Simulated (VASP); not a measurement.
# Si (R-3m) in VASP: single point with PBE+D3(BJ)

Aim: the single point of Si with PBE+D3(BJ).

Program: VASP 6.6.1. These are calculated values, not measurements. Logs are shortened: lines on timing, memory, paths and dates and some standing lists are left out, and cuts for length are marked.

### 1 The cell of the first run

It takes space group R-3m (No. 166, trigonal). Conventional cell: a = 3.868 Å, b = 3.868 Å, c = 18.948 Å, α = 90.00°, β = 90.00°, γ = 120.00°. Within 2.6 Å of Si (site symmetry 3m) lie 4 Si at 1.97 to 2.37 Å. Within 3.1 Å of Si (site symmetry 3m) lie 4 Si at 2.37 to 2.77 Å.

### 2 Single point, PBE+D3(BJ)

File INCAR:

```
SYSTEM = Si
PREC = Accurate
ENCUT = 500
EDIFF = 1E-6
ISMEAR = 0
SIGMA = 0.05
LREAL = .False.
LASPH = .True.
NELM = 120
ALGO = Normal
ISIF = 2
LWAVE = .False.
LCHARG = .False.
GGA = PE
IVDW = 12
ISYM = 0
NBANDS = 16
GGA_COMPAT = .False.
```

File KPOINTS:

```
Automatic mesh
0
Gamma
  12 12 8
  0 0 0
```

File POSCAR:

```
Si
1.0
    0.0000000000     -2.7348811941     -2.7348811941
   -2.7348811941      0.0000000000     -2.7348811941
    2.7348811941      2.7348811941     -5.4697623882
Si
4
Direct
    0.7605553347      0.7605553347      0.7183340759
    0.2394446653      0.2394446653      0.2816659241
    0.3855553347      0.3855553347      0.8433340759
    0.8644446653      0.8644446653      0.4066659241
```

Potentials or basis: VASP PAW PBE potentials, release 64 (Si).

Run with:

```
> cat potpaw_PBE.64/Si/POTCAR > POTCAR
> mpirun -np 1 vasp_std > vasp.out
```

OUTCAR:

```text
SYSTEM = Si
   PREC = Accurate
   ENCUT = 500
   EDIFF = 1E-6
   ISMEAR = 0
   LREAL = .False.
   LASPH = .True.
   NELM = 120
   ISIF = 2
   GGA = PE
   IVDW = 12
   ISYM = 0
 IVDW          = 12

 ion  position               nearest neighbor table
   1  0.761  0.761  0.718-   4 1.97   3 2.37   3 2.37   3 2.37
   2  0.239  0.239  0.282-   4 2.37   4 2.37   4 2.37   3 2.77
   3  0.386  0.386  0.843-   1 2.37   1 2.37   1 2.37   2 2.77
   4  0.864  0.864  0.407-   1 1.97   2 2.37   2 2.37   2 2.37

IMPORTANT INFORMATION: All symmetrisations will be switched off!
NOSYMM: (Re-)initialisation of all symmetry stuff for point group C_1.

----------------------------------------------------------------------------------------

                                     Primitive cell

  volume of cell :      81.8230

  direct lattice vectors                    reciprocal lattice vectors
     0.000000000 -2.734881194 -2.734881194     0.091411649 -0.274234947 -0.091411649
    -2.734881194  0.000000000 -2.734881194    -0.274234947  0.091411649 -0.091411649
     2.734881194  2.734881194 -5.469762388     0.091411649  0.091411649 -0.091411649

  length of vectors
     3.867706076  3.867706076  6.699063433     0.303178141  0.303178141  0.158329621

  position of ions in fractional coordinates (direct lattice)
     0.760555335  0.760555335  0.718334076
     0.239444665  0.239444665  0.281665924
     0.385555335  0.385555335  0.843334076
     0.864444665  0.864444665  0.406665924

  ion indices of the primitive-cell ions
   primitive index   ion index
                 1           1
                 2           2
                 3           3
                 4           4

----------------------------------------------------------------------------------------

 KPOINTS: Automatic mesh

Automatic generation of k-mesh.
 Grid dimensions read from file:
 generate k-points for:   12   12    8

 Generating k-lattice:

  Cartesian coordinates                     Fractional coordinates (reciprocal lattice)
     0.007617637 -0.022852912 -0.007617637     0.083333333  0.000000000 -0.000000000
    -0.022852912  0.007617637 -0.007617637     0.000000000  0.083333333 -0.000000000
     0.011426456  0.011426456 -0.011426456     0.000000000  0.000000000  0.125000000

  Length of vectors
     0.025264845  0.025264845  0.019791203

  Shift w.r.t. Gamma in fractional coordinates (k-lattice)
     0.000000000  0.000000000  0.000000000

 -----------------------------------------------------------------------------
|                                                                             |
|           W    W    AA    RRRRR   N    N  II  N    N   GGGG   !!!           |
|           W    W   A  A   R    R  NN   N  II  NN   N  G    G  !!!           |
|           W    W  A    A  R    R  N N  N  II  N N  N  G       !!!           |
|           W WW W  AAAAAA  RRRRR   N  N N  II  N  N N  G  GGG   !            |
|           WW  WW  A    A  R   R   N   NN  II  N   NN  G    G                |
|           W    W  A    A  R    R  N    N  II  N    N   GGGG   !!!           |
|                                                                             |
|     Your reciprocal lattice and k-lattice belong to different lattice       |
|     classes:                                                                |
|                                                                             |
|        The reciprocal lattice is rhombohedral (trigonal),                   |
|        whereas your k-lattice is base-centered monoclinic.                  |
|                                                                             |
|     Results are often still useful ...                                      |
|                                                                             |
 -----------------------------------------------------------------------------

 WARNING: IBZKPT: internal override: KBLOWUP is changed to .FALSE.
      ... skipping the blow-up phase ...

 Subroutine IBZKPT returns following result:
 ===========================================

 Found    580 irreducible k-points:

 Following reciprocal coordinates:
            Coordinates               Weight
  0.000000  0.000000  0.000000      1.000000
  0.083333  0.000000  0.000000      2.000000
  0.166667  0.000000  0.000000      2.000000
  0.250000  0.000000  0.000000      2.000000
  0.333333  0.000000 -0.000000      2.000000
  0.416667  0.000000 -0.000000      2.000000
[... 16 lines left out ...]
  0.250000  0.166667 -0.000000      2.000000
  0.333333  0.166667 -0.000000      2.000000
 [... further k-points ...]
   k-points           NKPTS =    580   k-points in BZ     NKDIM =    580   number of bands    NBANDS=     16
   number of dos      NEDOS =    301   number of ions     NIONS =      4
   total plane-waves  NPLWV =  39200
   dimension x,y,z NGX =    28 NGY =   28 NGZ =   50
   dimension x,y,z NGXF=    56 NGYF=   56 NGZF=  100
   ions per type =               4
   NGX,Y,Z   is equivalent  to a cutoff of  12.04, 12.04, 12.41 a.u.
   NGXF,Y,Z  is equivalent  to a cutoff of  24.07, 24.07, 24.82 a.u.
 SYSTEM =  Si
   PREC   = accura    normal or accurate (medium, high low for compatibility)
   ISTART =      0    job   : 0-new  1-cont  2-samecut
   ICHARG =      2    charge: 1-file 2-atom 10-const
   ISPIN  =      1    spin polarized calculation?
   LNONCOLLINEAR =      F non collinear calculations
   LSORBIT =      F    spin-orbit coupling
   LASPH  =      T    aspherical Exc in radial PAW
   ENCUT  =  500.0 eV  36.75 Ry    6.06 a.u.   7.05  7.05 12.21*2*pi/ulx,y,z
   NELM   =    120;   NELMIN=  2; NELMDL= -5     # of ELM steps
   EDIFF  = 0.1E-05   stopping-criterion for ELM
   LREAL  =      F    real-space projection
   EDIFFG = 0.1E-04   stopping-criterion for IOM
   NSW    =      0    number of steps for IOM
   IBRION =     -1    ionic relax: 0-MD 1-quasi-New 2-CG
   NFREE  =      0    steps in history (QN), initial steepest desc. (CG)
   ISIF   =      2    stress and relaxation
   ISYM   =      0    0-nonsym 1-usesym 2-fastsym
   POTIM  = 0.5000    time-step for ionic-motion
   TEBEG  =    0.0;   TEEND  =   0.0 temperature during run
   PSTRESS=    0.0 pullay stress
   NELECT =      16.0000    total number of electrons
   NUPDOWN=      -1.0000    fix difference up-down
   EMIN   =  10.00;   EMAX   =-10.00  energy-range for DOS
   EFERMI =   0.00;   METHOD = LEGACY
   ISMEAR =     0;   SIGMA  =   0.05  broadening in eV -4-tet -1-fermi 0-gaus
   EFERMI_NEDOS =   21; number of points for ismear=-14 and -15
   IALGO  =     38    algorithm
   IMIX   =      4    mixing-type and parameters
     AMIX     =   0.40;   BMIX     =  1.00
     AMIX_MAG =   1.60;   BMIX_MAG =  1.00
  volume/ion in A,a.u.               =      20.46       138.04
  Fermi-wavevector in a.u.,A,eV,Ry     =   0.950218  1.795651 12.284882  0.902913
  Thomas-Fermi vector in A             =   2.078574
   LORBIT       =      0    0 simple, 1 ext, 2 COOP (PROOUT), +10 PAW based schemes
   GGA     = PE    functional components
   LHFCALC =     F    Hartree Fock is set to
   AEXX    =    0.0000 exact exchange contribution
   IVDW    =    12    specifies the selected vdW correction
   LEPSILON=     F    determine dielectric tensor
   LRPA    =     F    only Hartree local field effects (RPA)
 non-spin polarized calculation
 Gauss-broadening in eV      SIGMA  =   0.05
  energy-cutoff  :      500.00
  volume of cell :       81.82
 maximum number of plane-waves:      2093
   NGX = 15   NGY = 15   NGZ = 25

 number of electron      15.9999999 magnetization

 Free energy of the ion-electron system (eV)
  ---------------------------------------------------
  ext. energy  EPLUGINS =         0.00000000
  ---------------------------------------------------
  free energy    TOTEN  =       -20.14476402 eV

  energy without entropy =      -20.14475687  energy(sigma->0) =      -20.14476045

 E-fermi :   5.6204     XC(G=0):  -9.2878

 val. band max:        5.5390249408   @ k =   0.0000   0.0000   0.0000
 cond. band min:       5.7070326985   @ k =   0.5000   0.0000   0.5000
 fundamental gap:      0.1680077577
 Fermi energy:         5.6204266320

 k-point     1 :       0.0000    0.0000    0.0000
  band No.  band energies     occupation
      1      -6.6226      2.00000
      2      -3.9078      2.00000
      3      -1.2158      2.00000
      4       4.0567      2.00000
      5       4.0567      2.00000
      6       5.3127      2.00000
[... 8 lines left out ...]
     15       8.8941      0.00000
     16      13.2567      0.00000

 k-point     2 :       0.0833    0.0000    0.0000
  band No.  band energies     occupation
      1      -6.5439      2.00000
      2      -3.8373      2.00000
      3      -1.1718      2.00000
      4       3.4033      2.00000
      5       3.9158      2.00000
      6       4.8958      2.00000
[... 8 lines left out ...]
     15       9.2344      0.00000
     16      12.7758      0.00000

 k-point     3 :       0.1667    0.0000    0.0000
  band No.  band energies     occupation
      1      -6.3102      2.00000
      2      -3.6304      2.00000
      3      -1.0732      2.00000
      4       2.3262      2.00000
      5       3.5934      2.00000
      6       3.6962      2.00000
[... 8 lines left out ...]
     15      10.2895      0.00000
     16      12.1221      0.00000

 k-point     4 :       0.2500    0.0000    0.0000
  band No.  band energies     occupation
      1      -5.9303      2.00000
      2      -3.3086      2.00000
      3      -1.0577      2.00000
      4       1.4449      2.00000
      5       2.4625      2.00000
      6       3.2440      2.00000
[... 8 lines left out ...]
     15      11.1409      0.00000
     16      12.5330      0.00000

 k-point     5 :       0.3333    0.0000   -0.0000
  band No.  band energies     occupation
      1      -5.4268      2.00000
      2      -2.9634      2.00000
      3      -1.3014      2.00000
      4       0.9462      2.00000
      5       1.5152      2.00000
      6       2.9574      2.00000
[... 8 lines left out ...]
     15      12.3097      0.00000
     16      12.5216      0.00000

 k-point     6 :       0.4167    0.0000   -0.0000
  band No.  band energies     occupation
      1      -4.8686      2.00000
      2      -2.9377      2.00000
      3      -1.3585      2.00000
      4       0.0750      2.00000
      5       1.6230      2.00000
      6       2.7744      2.00000
[... 8 lines left out ...]
     15      12.5372      0.00000
     16      12.7446      0.00000
[... 267 lines left out ...]
 k-point    21 :       0.0833    0.1667    0.0000
  band No.  band energies     occupation
      1      -6.3787      2.00000
      2      -3.7452      2.00000
      3      -1.0282      2.00000
      4       2.6939      2.00000
      5       3.4605      2.00000
      6       4.1471      2.00000
[... 8 lines left out ...]
     15      10.1810      0.00000
     16      12.2815      0.00000

 k-point    22 :       0.1667    0.1667   -0.0000
  band No.  band energies     occupation
      1      -6.2931      2.00000
      2      -3.7163      2.00000
      3      -0.9458      2.00000
      4       2.4089      2.00000
      5       3.4515      2.00000
      6       3.4993      2.00000
[... 8 lines left out ...]
     15      10.7523      0.00000
     16      12.0153      0.00000

 k-point    23 :       0.2500    0.1667   -0.0000
  band No.  band energies     occupation
      1      -6.0564      2.00000
      2      -3.5484      2.00000
      3      -0.8755      2.00000
      4       1.9067      2.00000
      5       2.5218      2.00000
      6       3.3039      2.00000
[... 8 lines left out ...]
     15      11.1550      0.00000
     16      11.4836      0.00000

 k-point    24 :       0.3333    0.1667   -0.0000
  band No.  band energies     occupation
      1      -5.6786      2.00000
      2      -3.2613      2.00000
      3      -0.9624      2.00000
      4       1.5394      2.00000
      5       1.6342      2.00000
      6       2.9151      2.00000
[... 8 lines left out ...]
     15      10.7415      0.00000
     16      12.4229      0.00000

 [... further k-points ...]

------------------------ aborting loop because EDIFF is reached ----------------------------------------

 Edisp (eV)   -1.29560

 E8    (eV) :    -0.5366

  FORCE on cell =-STRESS in cart. coord.  units (eV):
  Direction    XX          YY          ZZ          XY          YZ          ZX
  --------------------------------------------------------------------------------------
  -------------------------------------------------------------------------------------
  Total       3.59250     3.59250     3.59266     3.94955    -3.94959    -3.94959
  in kB      70.34474    70.34474    70.34788    77.33629   -77.33704   -77.33702
  external pressure =       70.35 kB  Pullay stress =        0.00 kB

 VOLUME and BASIS-vectors are now :
 -----------------------------------------------------------------------------
  energy-cutoff  :      500.00
  volume of cell :       81.82
      direct lattice vectors                 reciprocal lattice vectors
     0.000000000 -2.734881194 -2.734881194     0.091411649 -0.274234947 -0.091411649
    -2.734881194  0.000000000 -2.734881194    -0.274234947  0.091411649 -0.091411649
     2.734881194  2.734881194 -5.469762388     0.091411649  0.091411649 -0.091411649

 POSITION                                       TOTAL-FORCE (eV/Angst)
 -----------------------------------------------------------------------------------
     -0.11547     -0.11547     -8.08917         4.204873      4.204873     -4.204916
      0.11547      0.11547     -2.85035        -0.738114     -0.738114      0.738133
      1.25197      1.25197     -6.72173         0.738103      0.738103     -0.738116
     -1.25197     -1.25197     -6.95267        -4.204862     -4.204862      4.204899
 -----------------------------------------------------------------------------------
    total drift:                                0.000010      0.000010     -0.000011

  FREE ENERGIE OF THE ION-ELECTRON SYSTEM (eV)
  ---------------------------------------------------
  free  energy   TOTEN  =       -21.4403638042 eV

  energy  without entropy=      -21.4403566476  energy(sigma->0) =      -21.44036023
```

Run time: 15 min. Hardware: 1 thread of Intel Xeon 8259CL, shared host; peak memory 0.58 GiB.

What came out:

| Property | Result |
| --- | --- |
| Free energy | -21.4404 eV |
| Pressure | 7.0 GPa |
| Largest force | 7.283 eV/Å |
| Band gap on the k mesh | 0.17 eV (least direct gap 1.11 eV) |
| Dispersion energy per atom | -0.324 eV |

Forces on the atoms (eV/Å):
```
Si   4.205  4.205 -4.205
Si  -0.738 -0.738  0.738
Si   0.738  0.738 -0.738
Si  -4.205 -4.205  4.205
```

Caveat: three body term missing; the cell stands under pressure; forces of over 1 eV/Å act on the atoms, so gaps and moduli don't describe the material at rest.
